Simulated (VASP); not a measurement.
# Pd2Pt (Fd-3m) in VASP: single point with PBE

Aim: the single point of Pd2Pt with PBE.

Everything below comes from runs of VASP 6.6.1. Logs are shortened: lines on timing, memory, paths and dates and some standing lists are left out, and cuts for length are marked.

### Step 1. The cell of the first run

It takes space group Fd-3m (No. 227, cubic). Conventional cell: a = 7.126 Å, b = 7.126 Å, c = 7.126 Å, α = 90.00°, β = 90.00°, γ = 90.00°. Pt (site symmetry -43m) has 12 Pd at 2.95 Å and 4 Pt at 3.09 Å within 3.9 Å. Pd (site symmetry -3m) has 6 Pd at 2.52 Å and 6 Pt at 2.95 Å within 3.3 Å.

### Step 2. Single point, PBE

Contents of INCAR:

```
SYSTEM = Pd2Pt
PREC = Accurate
ENCUT = 500
EDIFF = 1E-6
ISMEAR = -1
SIGMA = 0.1
LREAL = .FALSE.
LASPH = .TRUE.
NELM = 120
ALGO = Normal
ISIF = 2
LWAVE = .FALSE.
LCHARG = .TRUE.
GGA = PE
LELF = .TRUE.
LVHAR = .TRUE.
NBANDS = 39
GGA_COMPAT = .FALSE.
```

Contents of KPOINTS:

```
regular mesh
0
G
  8 8 8
  0 0 0
```

Contents of POSCAR:

```
Pd2Pt
1.0
    0.0000000000      3.5627930000      3.5627930000
    3.5627930000      0.0000000000      3.5627930000
    3.5627930000      3.5627930000      0.0000000000
Pt Pd
2 4
Direct
    0.0000000000      0.0000000000      0.0000000000
    0.2500000000      0.2500000000      0.2500000000
    0.6250000000      0.6250000000      0.6250000000
    0.1250000000      0.6250000000      0.6250000000
    0.6250000000      0.6250000000      0.1250000000
    0.6250000000      0.1250000000      0.6250000000
```

Potentials or basis: VASP PAW PBE potentials, release 64 (Pt, Pd).

On the command line:

```sh
> cat potpaw_PBE.64/Pt/POTCAR potpaw_PBE.64/Pd/POTCAR > POTCAR
> mpirun -np 1 vasp_std > vasp.out
```

OUTCAR:

```text
SYSTEM = Pd2Pt
   PREC = Accurate
   ENCUT = 500
   EDIFF = 1E-6
   ISMEAR = -1
   LREAL = .FALSE.
   LASPH = .TRUE.
   NELM = 120
   ISIF = 2
   GGA = PE

 ion  position               nearest neighbor table
   1  0.000  0.000  0.000-   3 2.95   5 2.95   6 2.95   3 2.95   4 2.95   5 2.95   3 2.95   4 2.95
                             6 2.95   4 2.95   6 2.95   5 2.95   2 3.09   2 3.09   2 3.09   2 3.09
   2  0.250  0.250  0.250-   4 2.95   6 2.95   3 2.95   4 2.95   6 2.95   3 2.95   4 2.95   5 2.95
                             3 2.95   5 2.95   6 2.95   5 2.95   1 3.09   1 3.09   1 3.09   1 3.09
   3  0.625  0.625  0.625-   4 2.52   5 2.52   6 2.52   5 2.52   6 2.52   4 2.52   1 2.95   2 2.95
                             1 2.95   2 2.95   1 2.95   2 2.95
   4  0.125  0.625  0.625-   3 2.52   5 2.52   6 2.52   3 2.52   5 2.52   6 2.52   2 2.95   1 2.95
                             1 2.95   2 2.95   2 2.95   1 2.95
   5  0.625  0.625  0.125-   3 2.52   3 2.52   4 2.52   6 2.52   6 2.52   4 2.52   1 2.95   2 2.95
                             1 2.95   2 2.95   1 2.95   2 2.95
   6  0.625  0.125  0.625-   3 2.52   5 2.52   3 2.52   4 2.52   5 2.52   4 2.52   2 2.95   1 2.95
                             2 2.95   2 2.95   1 2.95   1 2.95

  LATTYP: Found a face centered cubic cell.
 ALAT       =     7.1255860000

  Lattice vectors:

 A1 = (   0.0000000000,   3.5627930000,   3.5627930000)
 A2 = (   3.5627930000,   0.0000000000,   3.5627930000)
 A3 = (   3.5627930000,   3.5627930000,   0.0000000000)

Analysis of symmetry for initial positions (statically):
=====================================================================
 Subroutine PRICEL returns:
 Original cell was already a primitive cell.

 Routine SETGRP: Setting up the symmetry group for a
 face centered cubic supercell.

 Subroutine GETGRP returns: Found 48 space group operations
 (whereof 24 operations were pure point group operations)
 out of a pool of 48 trial point group operations.

The static configuration has the point symmetry T_d .
 The point group associated with its full space group is O_h .

Analysis of symmetry for dynamics (positions and initial velocities):
=====================================================================
 Subroutine PRICEL returns:
 Original cell was already a primitive cell.

 Routine SETGRP: Setting up the symmetry group for a
 face centered cubic supercell.

 Subroutine GETGRP returns: Found 48 space group operations
 (whereof 24 operations were pure point group operations)
 out of a pool of 48 trial point group operations.

The dynamic configuration has the point symmetry T_d .
 The point group associated with its full space group is O_h .

 Subroutine INISYM returns: Found 48 space group operations
 (whereof 24 operations are pure point group operations),
 and found     1 'primitive' translations

----------------------------------------------------------------------------------------

                                     Primitive cell

  volume of cell :      90.4486

  direct lattice vectors                    reciprocal lattice vectors
     0.000000000  3.562793000  3.562793000    -0.140339335  0.140339335  0.140339335
     3.562793000  0.000000000  3.562793000     0.140339335 -0.140339335  0.140339335
     3.562793000  3.562793000  0.000000000     0.140339335  0.140339335 -0.140339335

  length of vectors
     5.038550181  5.038550181  5.038550181     0.243074858  0.243074858  0.243074858

  position of ions in fractional coordinates (direct lattice)
     0.000000000  0.000000000  0.000000000
     0.250000000  0.250000000  0.250000000
     0.625000000  0.625000000  0.625000000
     0.125000000  0.625000000  0.625000000
     0.625000000  0.625000000  0.125000000
     0.625000000  0.125000000  0.625000000

  ion indices of the primitive-cell ions
   primitive index   ion index
                 1           1
                 2           2
                 3           3
                 4           4
                 5           5
                 6           6

----------------------------------------------------------------------------------------

 KPOINTS: regular mesh

Automatic generation of k-mesh.
 Grid dimensions read from file:
 generate k-points for:    8    8    8

 Generating k-lattice:

  Cartesian coordinates                     Fractional coordinates (reciprocal lattice)
    -0.017542417  0.017542417  0.017542417     0.125000000  0.000000000  0.000000000
     0.017542417 -0.017542417  0.017542417     0.000000000  0.125000000  0.000000000
     0.017542417  0.017542417 -0.017542417     0.000000000  0.000000000  0.125000000

  Length of vectors
     0.030384357  0.030384357  0.030384357

  Shift w.r.t. Gamma in fractional coordinates (k-lattice)
     0.000000000  0.000000000  0.000000000

 Subroutine IBZKPT returns following result:
 ===========================================

 Found     29 irreducible k-points:

 Following reciprocal coordinates:
            Coordinates               Weight
  0.000000  0.000000  0.000000      1.000000
  0.125000  0.000000  0.000000      8.000000
  0.250000  0.000000  0.000000      8.000000
  0.375000  0.000000  0.000000      8.000000
  0.500000  0.000000  0.000000      4.000000
  0.125000  0.125000  0.000000      6.000000
[... 16 lines left out ...]
  0.500000  0.250000  0.125000     48.000000
 -0.375000  0.250000  0.125000     24.000000
 [... further k-points ...]
   k-points           NKPTS =     29   k-points in BZ     NKDIM =     29   number of bands    NBANDS=     39
   number of dos      NEDOS =    301   number of ions     NIONS =      6
   total plane-waves  NPLWV =  64000
   dimension x,y,z NGX =    40 NGY =   40 NGZ =   40
   dimension x,y,z NGXF=    80 NGYF=   80 NGZF=   80
   ions per type =               2   4
   NGX,Y,Z   is equivalent  to a cutoff of  13.20, 13.20, 13.20 a.u.
   NGXF,Y,Z  is equivalent  to a cutoff of  26.40, 26.40, 26.40 a.u.
 SYSTEM =  Pd2Pt
   PREC   = accura    normal or accurate (medium, high low for compatibility)
   ISTART =      0    job   : 0-new  1-cont  2-samecut
   ICHARG =      2    charge: 1-file 2-atom 10-const
   ISPIN  =      1    spin polarized calculation?
   LNONCOLLINEAR =      F non collinear calculations
   LSORBIT =      F    spin-orbit coupling
   LASPH  =      T    aspherical Exc in radial PAW
   ENCUT  =  500.0 eV  36.75 Ry    6.06 a.u.   9.19  9.19  9.19*2*pi/ulx,y,z
   NELM   =    120;   NELMIN=  2; NELMDL= -5     # of ELM steps
   EDIFF  = 0.1E-05   stopping-criterion for ELM
   LREAL  =      F    real-space projection
   EDIFFG = 0.1E-04   stopping-criterion for IOM
   NSW    =      0    number of steps for IOM
   IBRION =     -1    ionic relax: 0-MD 1-quasi-New 2-CG
   NFREE  =      0    steps in history (QN), initial steepest desc. (CG)
   ISIF   =      2    stress and relaxation
   ISYM   =      2    0-nonsym 1-usesym 2-fastsym
   POTIM  = 0.5000    time-step for ionic-motion
   TEBEG  =    0.0;   TEEND  =   0.0 temperature during run
   PSTRESS=    0.0 pullay stress
   NELECT =      60.0000    total number of electrons
   NUPDOWN=      -1.0000    fix difference up-down
   EMIN   =  10.00;   EMAX   =-10.00  energy-range for DOS
   EFERMI =   0.00;   METHOD = LEGACY
   ISMEAR =    -1;   SIGMA  =   0.10  broadening in eV -4-tet -1-fermi 0-gaus
   EFERMI_NEDOS =   21; number of points for ismear=-14 and -15
   IALGO  =     38    algorithm
   IMIX   =      4    mixing-type and parameters
     AMIX     =   0.40;   BMIX     =  1.00
     AMIX_MAG =   1.60;   BMIX_MAG =  1.00
  volume/ion in A,a.u.               =      15.07       101.73
  Fermi-wavevector in a.u.,A,eV,Ry     =   1.427769  2.698092 27.735813  2.038525
  Thomas-Fermi vector in A             =   2.547903
   LORBIT       =      0    0 simple, 1 ext, 2 COOP (PROOUT), +10 PAW based schemes
   GGA     = PE    functional components
   LHFCALC =     F    Hartree Fock is set to
   AEXX    =    0.0000 exact exchange contribution
   IVDW    =     0    specifies the selected vdW correction
   LEPSILON=     F    determine dielectric tensor
   LRPA    =     F    only Hartree local field effects (RPA)
 non-spin polarized calculation
  energy-cutoff  :      500.00
  volume of cell :       90.45
 maximum number of plane-waves:      2332
 NGX is ok and might be reduce to    40

 number of electron      59.9999994 magnetization

 Free energy of the ion-electron system (eV)
  ---------------------------------------------------
  ext. energy  EPLUGINS =         0.00000000
  ---------------------------------------------------
  free energy    TOTEN  =       -31.18590703 eV

  energy without entropy =      -30.88569748  energy(sigma->0) =      -31.03580226

 E-fermi :  10.0034     XC(G=0): -13.1807

 val. band max:        9.9866155748   @ k =  -0.2500   0.1250   0.0000
 cond. band min:      10.0238445159   @ k =   0.3750   0.0000   0.0000
 fundamental gap:      0.0372289411
 Fermi energy:        10.0033699523

 k-point     1 :       0.0000    0.0000    0.0000
  band No.  band energies     occupation
      1       1.9091      2.00000
      2       2.9198      2.00000
      3       4.2810      2.00000
      4       4.2810      2.00000
      5       4.2810      2.00000
      6       5.3446      2.00000
[... 31 lines left out ...]
     38      18.0286      0.00000
     39      18.0286      0.00000

 k-point     2 :       0.1250    0.0000    0.0000
  band No.  band energies     occupation
      1       2.0806      2.00000
      2       3.0338      2.00000
      3       4.3301      2.00000
      4       4.3612      2.00000
      5       4.3612      2.00000
      6       5.3233      2.00000
[... 31 lines left out ...]
     38      17.6422      0.00000
     39      17.6422      0.00000

 k-point     3 :       0.2500    0.0000    0.0000
  band No.  band energies     occupation
      1       2.5590      2.00000
      2       3.3341      2.00000
      3       4.4355      2.00000
      4       4.5666      2.00000
      5       4.5666      2.00000
      6       5.0620      2.00000
[... 832 lines left out ...]
 k-point    23 :       0.5000    0.2500    0.1250
  band No.  band energies     occupation
      1       3.5396      2.00000
      2       4.0114      2.00000
      3       4.5142      2.00000
      4       4.7512      2.00000
      5       4.9914      2.00000
      6       5.2034      2.00000
[... 31 lines left out ...]
     38      18.7925      0.00000
     39      19.5493      0.00000

 k-point    24 :      -0.3750    0.2500    0.1250
  band No.  band energies     occupation
      1       3.7784      2.00000
      2       4.3984      2.00000
      3       4.4087      2.00000
      4       4.9079      2.00000
      5       5.0907      2.00000
      6       5.2745      2.00000
[... 31 lines left out ...]
     38      18.3775      0.00000
     39      19.2236      0.00000

 [... further k-points ...]
[... 5 lines left out ...]
  --------------------------------------------------------------------------------------
  -------------------------------------------------------------------------------------
  Total        7.2695662      7.2695662      7.2695662     -0.0000000      0.0000000     -0.0000000
  in kB      128.7707763    128.7707763    128.7707763     -0.0000000      0.0000000     -0.0000000
  external PRESSURE =     128.7707763 kB  Pullay stress =       0.0000000 kB

 VOLUME and BASIS-vectors are now :
 -----------------------------------------------------------------------------
  energy-cutoff  :      500.00
  volume of cell :       90.45
      direct lattice vectors                 reciprocal lattice vectors
     0.000000000  3.562793000  3.562793000    -0.140339335  0.140339335  0.140339335
     3.562793000  0.000000000  3.562793000     0.140339335 -0.140339335  0.140339335
     3.562793000  3.562793000  0.000000000     0.140339335  0.140339335 -0.140339335

 POSITION                                       TOTAL-FORCE (eV/Angst)
 -----------------------------------------------------------------------------------
      0.00000      0.00000      0.00000        -0.000000      0.000000     -0.000000
      1.78140      1.78140      1.78140         0.000000     -0.000000      0.000000
      4.45349      4.45349      4.45349         0.000000     -0.000000      0.000000
      4.45349      2.67209      2.67209         0.000000     -0.000000      0.000000
      2.67209      2.67209      4.45349         0.000000     -0.000000      0.000000
      2.67209      4.45349      2.67209         0.000000     -0.000000      0.000000
 -----------------------------------------------------------------------------------
    total drift:                                0.000000      0.000000      0.000000

  FREE ENERGIE OF THE ION-ELECTRON SYSTEM (eV)
  ---------------------------------------------------
  free  energy   TOTEN  =       -31.1859070279 eV

  energy  without entropy=      -30.8856974831  energy(sigma->0) =      -31.03580226
```

Wall time 96 s (1 thread of Intel Xeon (Emerald Rapids), shared host); peak memory 0.28 GiB.

Results:

```yaml
Free_energy: -31.1859 eV
Pressure: 12.9 GPa
Band_gap_on_the_k_mesh: zero (bands 30 and 31 overlap by 1.07 eV)
```

Levels at points of the mesh, in eV from the Fermi level:
```csv
k point,band 27,band 28,band 29,band 30,band 31,band 32,band 33,band 34
"(0.00, 0.00, 0.00)",0.06,0.06,0.75,0.75,0.75,1.63,4.47,4.47
"(0.50, 0.00, 0.00)",-0.88,-0.07,-0.07,-0.05,-0.05,0.75,2.94,3.59
"(0.50, 0.50, 0.00)",-0.41,-0.41,-0.36,-0.36,-0.33,-0.33,2.52,2.52
```

Caveat: the cell stands under pressure; spin-orbit coupling is left out, which moves the levels of the heavy elements.

The gap in the log of VASP goes by the Fermi energy; the results here count the filled bands.